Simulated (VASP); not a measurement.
A run of VASP 6.6.1 is set up as follows.

INCAR

```
PREC = Accurate
ENCUT = 520
EDIFF = 1E-7
ISMEAR = 0
SIGMA = 0.1
LREAL = F
LASPH = T
NELM = 80
ALGO = Normal
ISIF = 2
LWAVE = F
LCHARG = T
GGA = PE
LELF = T
LVHAR = T
NBANDS = 46
```

The input KPOINTS:

```
regular mesh
0
Gamma
  10 10 4
```

File POSCAR:

```
In3GaAs4
1.0
    4.2903589210      0.0000000000      0.0000000000
    0.0000000000      4.2903589210      0.0000000000
    0.0000000000      0.0000000000     12.2022170822
In Ga As
3 1 4
Direct
    0.5000000000      0.5000000000      0.2413304270
    0.0000000000      0.0000000000      0.5000000000
    0.5000000000      0.5000000000      0.7586695730
    0.0000000000      0.0000000000      0.0000000000
    0.5000000000      0.0000000000      0.1113138810
    0.0000000000      0.5000000000      0.3706208682
    0.5000000000      0.0000000000      0.6293791318
    0.0000000000      0.5000000000      0.8886861190
```

Potentials or basis: VASP PAW PBE potentials, release 64 (In_d, Ga_d, As).

Launch:

```bash
$ cat potpaw_PBE.64/In_d/POTCAR potpaw_PBE.64/Ga_d/POTCAR potpaw_PBE.64/As/POTCAR > POTCAR
$ mpirun -np 1 vasp_std > vasp.out
```

Problem. Estimate the band gap on the k mesh.

Solution. Zero (filled and empty bands touch).

Problem. Estimate the pressure.

Solution. 0.1 GPa.

Problem. What does it give for the largest force?

Solution. 0.014 eV/Å.

Forces on the atoms (eV/Å):
```
In   0.000  0.000  0.008
In   0.000  0.000  0.000
In   0.000  0.000 -0.008
Ga   0.000  0.000  0.000
As   0.000  0.000  0.014
As   0.000  0.000  0.002
As   0.000  0.000 -0.002
As   0.000  0.000 -0.014
```

Caveat: semilocal functionals underestimate gaps, and a narrow one can read as zero; spin-orbit coupling is left out, which moves the levels of the heavy elements.

Time and hardware: the PBE single point behind this (8 atoms in its input) needed 6 min (wall time) on one MPI rank of Intel Xeon 6975P-C (Granite Rapids). The host was shared with other jobs.
